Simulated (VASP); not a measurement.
# AlCo (NiAs type) (P6_3/mmc) in VASP: a series of runs

AlCo (NiAs type) is run at these levels: PBE; tasks: single point, relaxation of cell and atoms.

Everything below comes from runs of VASP 6.6.1. Logs are shortened: lines on timing, memory, paths and dates and some standing lists are left out, and cuts for length are marked.

### Step 1. The cell of the first run

It takes space group P6_3/mmc (No. 194, hexagonal). The conventional cell has a = 2.603 Å, b = 2.603 Å, c = 7.375 Å, α = 90.00°, β = 90.00°, γ = 120.00°. Within 3.1 Å of Co (site symmetry -3m) lie 6 Al at 2.38 Å and 6 Co at 2.60 Å. Within 3.1 Å of Al (site symmetry -6m2) lie 6 Co at 2.38 Å and 6 Al at 2.60 Å.

### Step 2. Single point, PBE

File INCAR:

```
PREC     = Accurate       # precision mode
ENCUT    = 690            # plane-wave cutoff, eV
EDIFF    = 1E-6           # SCF threshold, eV
ISMEAR   = -1             # smearing method
SIGMA    = 0.08           # smearing width, eV
LREAL    = F              # projectors in reciprocal space
LASPH    = T              # aspherical terms in the spheres
NELM     = 120            # most SCF steps
ALGO     = Normal         # electronic algorithm
ISIF     = 2              # what is computed and relaxed
LWAVE    = F              # write WAVECAR
LCHARG   = F              # write CHGCAR
GGA      = PE             # functional
NBANDS   = 28             # bands
GGA_COMPAT= F
```

File KPOINTS:

```
Automatic mesh
0
Gamma
  11 11 6
```

File POSCAR:

```
AlCo
1.0
    2.6030068872      0.0000000000      0.0000000000
   -1.3015034436      2.2542700905      0.0000000000
    0.0000000000      0.0000000000      7.3750451087
Co Al
2 2
Direct
    0.0000000000      0.0000000000      0.0000000000
    0.0000000000      0.0000000000      0.5000000000
    0.3333333333      0.6666666667      0.2500000000
    0.6666666667      0.3333333333      0.7500000000
```

Potentials or basis: VASP PAW PBE potentials, release 64 (Co_sv, Al).

Command:

```bash
cat potpaw_PBE.64/Co_sv/POTCAR potpaw_PBE.64/Al/POTCAR > POTCAR
mpirun -np 1 vasp_std > vasp.out
```

OUTCAR:

```text
PREC = Accurate
   ENCUT = 690
   EDIFF = 1E-6
   ISMEAR = -1
   LREAL = F
   LASPH = T
   NELM = 120
   ISIF = 2
   GGA = PE

 ion  position               nearest neighbor table
   1  0.000  0.000  0.000-   3 2.38   4 2.38   3 2.38   4 2.38   4 2.38   3 2.38
   2  0.000  0.000  0.500-   3 2.38   4 2.38   3 2.38   4 2.38   4 2.38   3 2.38
   3  0.333  0.667  0.250-   1 2.38   2 2.38   1 2.38   2 2.38   1 2.38   2 2.38
   4  0.667  0.333  0.750-   1 2.38   2 2.38   1 2.38   2 2.38   1 2.38   2 2.38

  LATTYP: Found a hexagonal cell.
 ALAT       =     2.6030068872
 C/A-ratio  =     2.8332791377

  Lattice vectors:

 A1 = (   2.6030068872,   0.0000000000,   0.0000000000)
 A2 = (  -1.3015034436,   2.2542700905,   0.0000000000)
 A3 = (   0.0000000000,   0.0000000000,   7.3750451087)

Analysis of symmetry for initial positions (statically):
=====================================================================
 Subroutine PRICEL returns:
 Original cell was already a primitive cell.

 Routine SETGRP: Setting up the symmetry group for a
 hexagonal supercell.

 Subroutine GETGRP returns: Found 24 space group operations
 (whereof 12 operations were pure point group operations)
 out of a pool of 24 trial point group operations.

The static configuration has the point symmetry D_3d.
 The point group associated with its full space group is D_6h.

Analysis of symmetry for dynamics (positions and initial velocities):
=====================================================================
 Subroutine PRICEL returns:
 Original cell was already a primitive cell.

 Routine SETGRP: Setting up the symmetry group for a
 hexagonal supercell.

 Subroutine GETGRP returns: Found 24 space group operations
 (whereof 12 operations were pure point group operations)
 out of a pool of 24 trial point group operations.

The dynamic configuration has the point symmetry D_3d.
 The point group associated with its full space group is D_6h.

 Subroutine INISYM returns: Found 24 space group operations
 (whereof 12 operations are pure point group operations),
 and found     1 'primitive' translations

----------------------------------------------------------------------------------------

                                     Primitive cell

  volume of cell :      43.2759

[... 88 lines left out ...]
   LSORBIT =      F    spin-orbit coupling
   LASPH  =      T    aspherical Exc in radial PAW
   ENCUT  =  690.0 eV  50.71 Ry    7.12 a.u.   5.58  5.58 15.80*2*pi/ulx,y,z
   NELM   =    120;   NELMIN=  2; NELMDL= -5     # of ELM steps
   EDIFF  = 0.1E-05   stopping-criterion for ELM
   LREAL  =      F    real-space projection
   EDIFFG = 0.1E-04   stopping-criterion for IOM
   NSW    =      0    number of steps for IOM
   IBRION =     -1    ionic relax: 0-MD 1-quasi-New 2-CG
   NFREE  =      0    steps in history (QN), initial steepest desc. (CG)
   ISIF   =      2    stress and relaxation
   ISYM   =      2    0-nonsym 1-usesym 2-fastsym
   POTIM  = 0.5000    time-step for ionic-motion
   TEBEG  =    0.0;   TEEND  =   0.0 temperature during run
   PSTRESS=    0.0 pullay stress
   NELECT =      40.0000    total number of electrons
   NUPDOWN=      -1.0000    fix difference up-down
   EMIN   =  10.00;   EMAX   =-10.00  energy-range for DOS
   EFERMI =   0.00;   METHOD = LEGACY
   ISMEAR =    -1;   SIGMA  =   0.08  broadening in eV -4-tet -1-fermi 0-gaus
   EFERMI_NEDOS =   21; number of points for ismear=-14 and -15
   IALGO  =     38    algorithm
   IMIX   =      4    mixing-type and parameters
     AMIX     =   0.40;   BMIX     =  1.00
     AMIX_MAG =   1.60;   BMIX_MAG =  1.00
  volume/ion in A,a.u.               =      10.82        73.01
  Fermi-wavevector in a.u.,A,eV,Ry     =   1.594702  3.013550 34.600624  2.543074
  Thomas-Fermi vector in A             =   2.692735
   LORBIT       =      0    0 simple, 1 ext, 2 COOP (PROOUT), +10 PAW based schemes
   GGA     = PE    functional components
   LHFCALC =     F    Hartree Fock is set to
   AEXX    =    0.0000 exact exchange contribution
   IVDW    =     0    specifies the selected vdW correction
   LEPSILON=     F    determine dielectric tensor
   LRPA    =     F    only Hartree local field effects (RPA)
 non-spin polarized calculation
  energy-cutoff  :      690.00
  volume of cell :       43.28
 maximum number of plane-waves:      1814
 NGX is ok and might be reduce to    24

 number of electron      40.0000048 magnetization

 Free energy of the ion-electron system (eV)
  ---------------------------------------------------
  ext. energy  EPLUGINS =         0.00000000
  ---------------------------------------------------
  free energy    TOTEN  =       -22.63747569 eV

  energy without entropy =      -22.57218472  energy(sigma->0) =      -22.60483020

 E-fermi :  12.2268     XC(G=0): -12.8418

 val. band max:       12.2226832279   @ k =   0.0909   0.0909   0.3333
 cond. band min:      12.2342179287   @ k =   0.0909   0.0000   0.0000
 fundamental gap:      0.0115347009
 Fermi energy:        12.2268188561

 k-point     1 :       0.0000    0.0000    0.0000
  band No.  band energies     occupation
      1     -82.5191      2.00000
      2     -82.5189      2.00000
      3     -45.7779      2.00000
      4     -45.7779      2.00000
      5     -45.7772      2.00000
      6     -45.7772      2.00000
[... 733 lines left out ...]
     27      22.8726      0.00000
     28      24.0320      0.00000

 [... further k-points ...]

------------------------ aborting loop because EDIFF is reached ----------------------------------------

  FORCE on cell =-STRESS in cart. coord.  units (eV):
  Direction    XX          YY          ZZ          XY          YZ          ZX
  --------------------------------------------------------------------------------------
  -------------------------------------------------------------------------------------
  Total        6.5657073      6.5657073      6.5670746      0.0000000      0.0000000      0.0000000
  in kB      243.0782776    243.0782776    243.1288987      0.0000000      0.0000000      0.0000000
  external PRESSURE =     243.0951513 kB  Pullay stress =       0.0000000 kB

 VOLUME and BASIS-vectors are now :
 -----------------------------------------------------------------------------
  energy-cutoff  :      690.00
  volume of cell :       43.28
      direct lattice vectors                 reciprocal lattice vectors
     2.603006887  0.000000000  0.000000000     0.384171093  0.221801284  0.000000000
    -1.301503444  2.254270090  0.000000000     0.000000000  0.443602568  0.000000000
     0.000000000  0.000000000  7.375045109     0.000000000  0.000000000  0.135592391

 POSITION                                       TOTAL-FORCE (eV/Angst)
 -----------------------------------------------------------------------------------
      0.00000      0.00000      0.00000         0.000000      0.000000     -0.000000
      0.00000      0.00000      3.68752        -0.000000      0.000000     -0.000000
     -0.00000      1.50285      1.84376         0.000000     -0.000000      0.000000
      1.30150      0.75142      5.53128        -0.000000      0.000000     -0.000000
 -----------------------------------------------------------------------------------
    total drift:                               -0.000000      0.000000      0.000000

  FREE ENERGIE OF THE ION-ELECTRON SYSTEM (eV)
  ---------------------------------------------------
  free  energy   TOTEN  =       -22.6374756866 eV

  energy  without entropy=      -22.5721847206  energy(sigma->0) =      -22.60483020
```

stdout:

```text
POSCAR found type information on POSCAR CoAl
 POSCAR found :  2 types and       4 ions
 scaLAPACK will be used
 LDA part: xc-table for (Slater+PW92), standard interpolation
 POSCAR, INCAR and KPOINTS ok, starting setup
 FFT: planning ... GRIDC
 FFT: planning ... GRID_SOFT
 FFT: planning ... GRID
 WAVECAR not read
 entering main loop
```

Wall time 55 s (1 thread of Intel Xeon 6975P-C (Granite Rapids), shared host); peak memory 0.24 GiB.

Results:

| Quantity | Value |
| --- | --- |
| Free energy | -22.6375 eV |
| Pressure | 24.3 GPa |
| Band gap on the k mesh | zero (bands 20 and 21 overlap by 1.54 eV) |

Caveat: the cell stands under pressure; the run has no spin polarisation.

### Step 3. Relaxation of cell and atoms, PBE, target pressure 25 GPa, at which the enthalpy is minimised

This run uses another cell than the first one, of 11.81 Å³/atom.

File INCAR:

```
PREC = Accurate
ENCUT = 600
EDIFF = 1E-6
ISMEAR = -1
SIGMA = 0.08
LREAL = False
LASPH = True
NELM = 80
ALGO = Normal
ISIF = 3
LWAVE = False
LCHARG = False
GGA = PE
IBRION = 2
NSW = 60
EDIFFG = -0.005
PSTRESS = 250.0
```

File KPOINTS:

```
regular mesh
0
Gamma
  11 11 6
```

File POSCAR:

```
AlCo
1.0
    3.2774345927      0.0000000000      0.0000000000
   -1.6387172964      2.8383416165      0.0000000000
    0.0000000000      0.0000000000      5.0800236187
Co Al
2 2
Direct
    0.0000000000      0.0000000000      0.0000000000
    0.0000000000      0.0000000000      0.5000000000
    0.3333333333      0.6666666667      0.2500000000
    0.6666666667      0.3333333333      0.7500000000
```

Potentials or basis: VASP PAW PBE potentials, release 64 (Co, Al).

Command:

```bash
cat potpaw_PBE.64/Co/POTCAR potpaw_PBE.64/Al/POTCAR > POTCAR
mpirun -np 1 vasp_std > vasp.out
```

Wall time 6.7 min (1 thread of Intel Xeon 6975P-C (Granite Rapids), shared host); peak memory 0.22 GiB.

Results (log left out):

```
Free energy                                                : -22.4778 eV
Relaxed volume                                             : 10.81 Å³/atom
Relaxed cell                                               : a = 2.604 Å, b = 2.604 Å, c = 7.362 Å, α = 90.00°, β = 90.00°, γ = 120.00°
Space group after relaxing (to 0.1 Å)                      : P6_3/mmc (No. 194)
Energy change on relaxing (the run minimises the enthalpy) : -350.1 meV/atom
Ionic steps                                                : 20
Pressure after relaxing                                    : 25.0 GPa
Band gap on the k mesh                                     : zero (bands 12 and 13 overlap by 1.55 eV)
```

Step by step:
```csv
step,energy change (eV),largest force (eV/Å),pressure (GPa),volume (Å³)
1,0.0000,0.0000,27.37,47.26
2,-0.2966,0.0000,20.11,48.43
3,-0.5456,0.0000,12.97,49.74
4,-0.5599,0.0000,12.94,49.61
5,-0.5897,0.0000,13.27,49.17
6,-0.6992,0.0000,14.66,48.11
7,-1.1728,0.0000,20.29,45.34
8,1.0379,0.0000,73.72,37.72
9,-1.2877,0.0000,25.90,43.61
10,-0.8733,0.0000,41.22,40.82
11,-1.1772,0.0000,33.26,42.06
12,-1.1316,0.0000,34.84,41.80
13,-1.0364,0.0000,27.76,42.67
14,-1.1687,0.0000,33.01,41.97
15,-1.3759,0.0000,26.01,43.08
16,-1.3989,0.0000,25.19,43.23
17,-1.4028,0.0000,25.01,43.25
18,-1.4042,0.0000,24.93,43.26
19,-1.4064,0.0000,24.80,43.27
20,-1.4006,0.0000,25.03,43.24
```

Final structure:
```yaml
crystal:
  lattice:
    - [2.60417, 0.00000, 0.00000]
    - [-1.30208, 2.25527, 0.00000]
    - [0.00000, 0.00000, 7.36191]
  atoms:
    - { symbol: Co, position: [0.00000, 0.00000, 0.00000] }
    - { symbol: Co, position: [0.00000, 0.00000, 0.50000] }
    - { symbol: Al, position: [0.33333, 0.66667, 0.25000] }
    - { symbol: Al, position: [0.66667, 0.33333, 0.75000] }
```

Levels at points of the mesh, in eV from the Fermi level:
```tsv
k point	band 9	band 10	band 11	band 12	band 13	band 14	band 15	band 16
(0.00, 0.00, 0.00)	-1.57	-1.41	-0.72	-0.72	-0.61	-0.61	4.17	10.63
(0.00, 0.00, 0.50)	-1.57	-1.57	-0.66	-0.66	-0.66	-0.66	7.17	7.17
```

Caveat: the cell is relaxed towards a set pressure, so the run minimises the enthalpy, not the energy; a cell axis changed by over 15 % at a fixed basis, so the end point is rough; the run has no spin polarisation. Spin polarisation is off, so any magnetic state and its effect on volume and gap are missing.

The gap in the log of VASP goes by the Fermi energy; the results here count the filled bands.